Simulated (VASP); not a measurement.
# Ti2O3 (Pn-3m) in VASP: a series of runs

The runs below take Ti2O3 through single point, with PBE.

Everything below comes from runs of VASP 6.6.1. Logs are shortened: lines on timing, memory, paths and dates and some standing lists are left out, and cuts for length are marked.

## 1. The cell of the first run

Symmetry: Pn-3m, No. 224, cubic system. Conventional cell: a = 4.801 Å, b = 4.801 Å, c = 4.801 Å, α = 90.00°, β = 90.00°, γ = 90.00°. Ti (site symmetry -3m) has 6 O at 2.08 Å within 2.8 Å. O (site symmetry -42m) has 4 Ti at 2.08 Å and 4 O at 2.40 Å within 2.8 Å.

## 2. Single point, PBE

The input, INCAR:

```
  PREC = Accurate
  ENCUT = 600
  EDIFF = 1E-6
  ISMEAR = -1
  SIGMA = 0.06122561905347299
  LREAL = F
  LASPH = T
  NELM = 120
  ALGO = Normal
  ISIF = 2
  LWAVE = F
  LCHARG = F
  GGA = PE
  NBANDS = 53
  GGA_COMPAT = F
```

The input, KPOINTS:

```
Automatic mesh
0
Gamma
  8 8 8
```

The input, POSCAR:

```
Ti2O3
1.0
    4.8014322466      0.0000000000      0.0000000000
    0.0000000000      4.8014322466      0.0000000000
    0.0000000000      0.0000000000      4.8014322466
Ti O
4 6
Direct
    0.2500000000      0.2500000000      0.2500000000
    0.7500000000      0.7500000000      0.2500000000
    0.7500000000      0.2500000000      0.7500000000
    0.2500000000      0.7500000000      0.7500000000
    0.5000000000      0.0000000000      0.0000000000
    0.0000000000      0.5000000000      0.0000000000
    0.0000000000      0.0000000000      0.5000000000
    0.5000000000      0.5000000000      0.0000000000
    0.5000000000      0.0000000000      0.5000000000
    0.0000000000      0.5000000000      0.5000000000
```

Potentials or basis: VASP PAW PBE potentials, release 64 (Ti_sv, O).

Command:

```
$ cat potpaw_PBE.64/Ti_sv/POTCAR potpaw_PBE.64/O/POTCAR > POTCAR
$ mpirun -np 1 vasp_std > vasp.out
```

OUTCAR:

```text
PREC = Accurate
   ENCUT = 600
   EDIFF = 1E-6
   ISMEAR = -1
   LREAL = F
   LASPH = T
   NELM = 120
   ISIF = 2
   GGA = PE

 ion  position               nearest neighbor table
   1  0.250  0.250  0.250-   5 2.08   6 2.08   7 2.08   8 2.08   9 2.08  10 2.08
   2  0.750  0.750  0.250-   5 2.08   6 2.08   7 2.08   8 2.08   9 2.08  10 2.08
   3  0.750  0.250  0.750-   5 2.08   6 2.08   7 2.08   8 2.08   9 2.08  10 2.08
   4  0.250  0.750  0.750-   5 2.08   6 2.08   7 2.08   8 2.08   9 2.08  10 2.08
   5  0.500  0.000  0.000-   1 2.08   2 2.08   3 2.08   4 2.08
   6  0.000  0.500  0.000-   1 2.08   2 2.08   3 2.08   4 2.08
   7  0.000  0.000  0.500-   1 2.08   2 2.08   3 2.08   4 2.08
   8  0.500  0.500  0.000-   1 2.08   2 2.08   3 2.08   4 2.08
   9  0.500  0.000  0.500-   1 2.08   2 2.08   3 2.08   4 2.08
  10  0.000  0.500  0.500-   1 2.08   2 2.08   3 2.08   4 2.08

  LATTYP: Found a simple cubic cell.
 ALAT       =     4.8014322466

  Lattice vectors:

 A1 = (   4.8014322466,   0.0000000000,   0.0000000000)
 A2 = (   0.0000000000,   4.8014322466,   0.0000000000)
 A3 = (   0.0000000000,   0.0000000000,   4.8014322466)

Analysis of symmetry for initial positions (statically):
=====================================================================
 Subroutine PRICEL returns:
 Original cell was already a primitive cell.

 Routine SETGRP: Setting up the symmetry group for a
 simple cubic supercell.

 Subroutine GETGRP returns: Found 48 space group operations
 (whereof 24 operations were pure point group operations)
 out of a pool of 48 trial point group operations.

The static configuration has the point symmetry T_d .
 The point group associated with its full space group is O_h .

Analysis of symmetry for dynamics (positions and initial velocities):
=====================================================================
 Subroutine PRICEL returns:
 Original cell was already a primitive cell.

 Routine SETGRP: Setting up the symmetry group for a
 simple cubic supercell.

 Subroutine GETGRP returns: Found 48 space group operations
 (whereof 24 operations were pure point group operations)
 out of a pool of 48 trial point group operations.

The dynamic configuration has the point symmetry T_d .
 The point group associated with its full space group is O_h .

 Subroutine INISYM returns: Found 48 space group operations
 (whereof 24 operations are pure point group operations),
 and found     1 'primitive' translations

----------------------------------------------------------------------------------------

                                     Primitive cell

  volume of cell :     110.6910

  direct lattice vectors                    reciprocal lattice vectors
     4.801432247  0.000000000  0.000000000     0.208271188  0.000000000  0.000000000
     0.000000000  4.801432247  0.000000000     0.000000000  0.208271188  0.000000000
     0.000000000  0.000000000  4.801432247     0.000000000  0.000000000  0.208271188

  length of vectors
     4.801432247  4.801432247  4.801432247     0.208271188  0.208271188  0.208271188

  position of ions in fractional coordinates (direct lattice)
     0.250000000  0.250000000  0.250000000
     0.750000000  0.750000000  0.250000000
     0.750000000  0.250000000  0.750000000
     0.250000000  0.750000000  0.750000000
     0.500000000  0.000000000  0.000000000
     0.000000000  0.500000000  0.000000000
     0.000000000  0.000000000  0.500000000
     0.500000000  0.500000000  0.000000000
     0.500000000  0.000000000  0.500000000
     0.000000000  0.500000000  0.500000000

  ion indices of the primitive-cell ions
   primitive index   ion index
                 1           1
                 2           2
                 3           3
                 4           4
                 5           5
                 6           6
                 7           7
                 8           8
                 9           9
                10          10

----------------------------------------------------------------------------------------

 KPOINTS: Automatic mesh

Automatic generation of k-mesh.
 Grid dimensions read from file:
 generate k-points for:    8    8    8

 Generating k-lattice:

  Cartesian coordinates                     Fractional coordinates (reciprocal lattice)
     0.026033899  0.000000000  0.000000000     0.125000000  0.000000000  0.000000000
     0.000000000  0.026033899  0.000000000     0.000000000  0.125000000  0.000000000
     0.000000000  0.000000000  0.026033899     0.000000000  0.000000000  0.125000000

  Length of vectors
     0.026033899  0.026033899  0.026033899

  Shift w.r.t. Gamma in fractional coordinates (k-lattice)
     0.000000000  0.000000000  0.000000000

 Subroutine IBZKPT returns following result:
 ===========================================

 Found     35 irreducible k-points:

 Following reciprocal coordinates:
            Coordinates               Weight
  0.000000  0.000000  0.000000      1.000000
  0.125000  0.000000  0.000000      6.000000
  0.250000  0.000000  0.000000      6.000000
  0.375000  0.000000  0.000000      6.000000
  0.500000  0.000000  0.000000      3.000000
  0.125000  0.125000  0.000000     12.000000
[... 16 lines left out ...]
  0.375000  0.375000  0.125000     24.000000
  0.500000  0.375000  0.125000     24.000000
 [... further k-points ...]
   k-points           NKPTS =     35   k-points in BZ     NKDIM =     35   number of bands    NBANDS=     53
   number of dos      NEDOS =    301   number of ions     NIONS =     10
   total plane-waves  NPLWV =  64000
   dimension x,y,z NGX =    40 NGY =   40 NGZ =   40
   dimension x,y,z NGXF=    80 NGYF=   80 NGZF=   80
   ions per type =               4   6
   NGX,Y,Z   is equivalent  to a cutoff of  13.85, 13.85, 13.85 a.u.
   NGXF,Y,Z  is equivalent  to a cutoff of  27.70, 27.70, 27.70 a.u.
 SYSTEM =  unknown system
   PREC   = accura    normal or accurate (medium, high low for compatibility)
   ISTART =      0    job   : 0-new  1-cont  2-samecut
   ICHARG =      2    charge: 1-file 2-atom 10-const
   ISPIN  =      1    spin polarized calculation?
   LNONCOLLINEAR =      F non collinear calculations
   LSORBIT =      F    spin-orbit coupling
   LASPH  =      T    aspherical Exc in radial PAW
   ENCUT  =  600.0 eV  44.10 Ry    6.64 a.u.   9.59  9.59  9.59*2*pi/ulx,y,z
   NELM   =    120;   NELMIN=  2; NELMDL= -5     # of ELM steps
   EDIFF  = 0.1E-05   stopping-criterion for ELM
   LREAL  =      F    real-space projection
   EDIFFG = 0.1E-04   stopping-criterion for IOM
   NSW    =      0    number of steps for IOM
   IBRION =     -1    ionic relax: 0-MD 1-quasi-New 2-CG
   NFREE  =      0    steps in history (QN), initial steepest desc. (CG)
   ISIF   =      2    stress and relaxation
   ISYM   =      2    0-nonsym 1-usesym 2-fastsym
   POTIM  = 0.5000    time-step for ionic-motion
   TEBEG  =    0.0;   TEEND  =   0.0 temperature during run
   PSTRESS=    0.0 pullay stress
   NELECT =      84.0000    total number of electrons
   NUPDOWN=      -1.0000    fix difference up-down
   EMIN   =  10.00;   EMAX   =-10.00  energy-range for DOS
   EFERMI =   0.00;   METHOD = LEGACY
   ISMEAR =    -1;   SIGMA  =   0.06  broadening in eV -4-tet -1-fermi 0-gaus
   EFERMI_NEDOS =   21; number of points for ismear=-14 and -15
   IALGO  =     38    algorithm
   IMIX   =      4    mixing-type and parameters
     AMIX     =   0.40;   BMIX     =  1.00
     AMIX_MAG =   1.60;   BMIX_MAG =  1.00
  volume/ion in A,a.u.               =      11.07        74.70
  Fermi-wavevector in a.u.,A,eV,Ry     =   1.493243  2.821820 30.337921  2.229774
  Thomas-Fermi vector in A             =   2.605668
   LORBIT       =      0    0 simple, 1 ext, 2 COOP (PROOUT), +10 PAW based schemes
   GGA     = PE    functional components
   LHFCALC =     F    Hartree Fock is set to
   AEXX    =    0.0000 exact exchange contribution
   IVDW    =     0    specifies the selected vdW correction
   LEPSILON=     F    determine dielectric tensor
   LRPA    =     F    only Hartree local field effects (RPA)
 non-spin polarized calculation
  energy-cutoff  :      600.00
  volume of cell :      110.69
 maximum number of plane-waves:      3747
 NGX is ok and might be reduce to    40
   NGX = 19   NGY = 19   NGZ = 19

 number of electron      84.0000016 magnetization

 Free energy of the ion-electron system (eV)
  ---------------------------------------------------
  ext. energy  EPLUGINS =         0.00000000
  ---------------------------------------------------
  free energy    TOTEN  =       -86.78388908 eV

  energy without entropy =      -86.73110033  energy(sigma->0) =      -86.75749471

 E-fermi :   7.9824     XC(G=0): -11.4841

 val. band max:        7.9709140303   @ k =   0.1250   0.1250   0.0000
 cond. band min:       7.9878642007   @ k =   0.1250   0.1250   0.0000
 fundamental gap:      0.0169501704
 Fermi energy:         7.9824019624

 k-point     1 :       0.0000    0.0000    0.0000
  band No.  band energies     occupation
      1     -50.6897      2.00000
      2     -50.6605      2.00000
      3     -50.6605      2.00000
      4     -50.6605      2.00000
      5     -27.1556      2.00000
      6     -27.1556      2.00000
[... 45 lines left out ...]
     52       9.4739      0.00000
     53       9.7910      0.00000

 k-point     2 :       0.1250    0.0000    0.0000
  band No.  band energies     occupation
      1     -50.6885      2.00000
      2     -50.6616      2.00000
      3     -50.6605      2.00000
      4     -50.6605      2.00000
      5     -27.1480      2.00000
      6     -27.1463      2.00000
[... 45 lines left out ...]
     52       9.4550      0.00000
     53       9.8085      0.00000

 k-point     3 :       0.2500    0.0000    0.0000
  band No.  band energies     occupation
      1     -50.6854      2.00000
      2     -50.6648      2.00000
      3     -50.6605      2.00000
      4     -50.6605      2.00000
      5     -27.1265      2.00000
      6     -27.1198      2.00000
[... 45 lines left out ...]
     52       9.3980      0.00000
     53       9.8583      0.00000
[... 1065 lines left out ...]
 k-point    23 :       0.3750    0.3750    0.1250
  band No.  band energies     occupation
      1     -50.6740      2.00000
      2     -50.6673      2.00000
      3     -50.6661      2.00000
      4     -50.6636      2.00000
      5     -27.0826      2.00000
      6     -27.0768      2.00000
[... 45 lines left out ...]
     52       9.1728      0.00000
     53      10.1553      0.00000

 k-point    24 :       0.5000    0.3750    0.1250
  band No.  band energies     occupation
      1     -50.6706      2.00000
      2     -50.6703      2.00000
      3     -50.6654      2.00000
      4     -50.6648      2.00000
      5     -27.0793      2.00000
      6     -27.0740      2.00000
[... 45 lines left out ...]
     52       9.0741      0.00000
     53      10.1385      0.00000

 [... further k-points ...]

------------------------ aborting loop because EDIFF is reached ----------------------------------------

  FORCE on cell =-STRESS in cart. coord.  units (eV):
  Direction    XX          YY          ZZ          XY          YZ          ZX
  --------------------------------------------------------------------------------------
  -------------------------------------------------------------------------------------
  Total       -2.4459660     -2.4459660     -2.4459660     -0.0000000     -0.0000000      0.0000000
  in kB      -35.4036948    -35.4036948    -35.4036948     -0.0000000     -0.0000000      0.0000000
  external PRESSURE =     -35.4036948 kB  Pullay stress =       0.0000000 kB

 VOLUME and BASIS-vectors are now :
 -----------------------------------------------------------------------------
  energy-cutoff  :      600.00
  volume of cell :      110.69
      direct lattice vectors                 reciprocal lattice vectors
     4.801432247  0.000000000  0.000000000     0.208271188  0.000000000  0.000000000
     0.000000000  4.801432247  0.000000000     0.000000000  0.208271188  0.000000000
     0.000000000  0.000000000  4.801432247     0.000000000  0.000000000  0.208271188

 POSITION                                       TOTAL-FORCE (eV/Angst)
 -----------------------------------------------------------------------------------
      1.20036      1.20036      1.20036        -0.000000      0.000000      0.000000
      3.60107      3.60107      1.20036        -0.000000      0.000000      0.000000
      3.60107      1.20036      3.60107         0.000000      0.000000     -0.000000
      1.20036      3.60107      3.60107         0.000000     -0.000000      0.000000
      2.40072      0.00000      0.00000         0.000000     -0.000000     -0.000000
      0.00000      2.40072      0.00000         0.000000     -0.000000     -0.000000
      0.00000      0.00000      2.40072         0.000000     -0.000000     -0.000000
      2.40072      2.40072      0.00000         0.000000     -0.000000     -0.000000
      2.40072      0.00000      2.40072         0.000000     -0.000000     -0.000000
      0.00000      2.40072      2.40072         0.000000     -0.000000      0.000000
 -----------------------------------------------------------------------------------
    total drift:                               -0.000000      0.000000     -0.000000

  FREE ENERGIE OF THE ION-ELECTRON SYSTEM (eV)
  ---------------------------------------------------
  free  energy   TOTEN  =       -86.7838890809 eV

  energy  without entropy=      -86.7311003312  energy(sigma->0) =      -86.75749471
```

Run time: 4.9 min. Hardware: 1 thread of Oxide Virtual Turin-like, shared host; peak memory 0.31 GiB.

What came out:

```yaml
Free_energy: -86.7839 eV
Pressure: -3.5 GPa
Band_gap_on_the_k_mesh: zero (bands 42 and 43 overlap by 0.27 eV)
```

Levels at points of the mesh, in eV from the Fermi level:
```
           k point  band 40  band 41  band 42  band 43  band 44  band 45
(0.00, 0.00, 0.00)    -2.06    -2.06    -0.14    -0.14    -0.14     0.09
(0.50, 0.00, 0.00)    -2.22    -1.18    -1.18     0.40     0.40     0.42
(0.50, 0.50, 0.00)    -2.85    -0.50    -0.50     0.14     0.14     0.29
(0.50, 0.50, 0.50)    -4.14    -1.13     0.11     0.11     0.11     0.36
```

Caveat: the cell stands under tension; semilocal functionals often make such compounds metallic where correlation or magnetic order opens a gap, which also shifts bond lengths.

(Continued in part 2 of 2.)
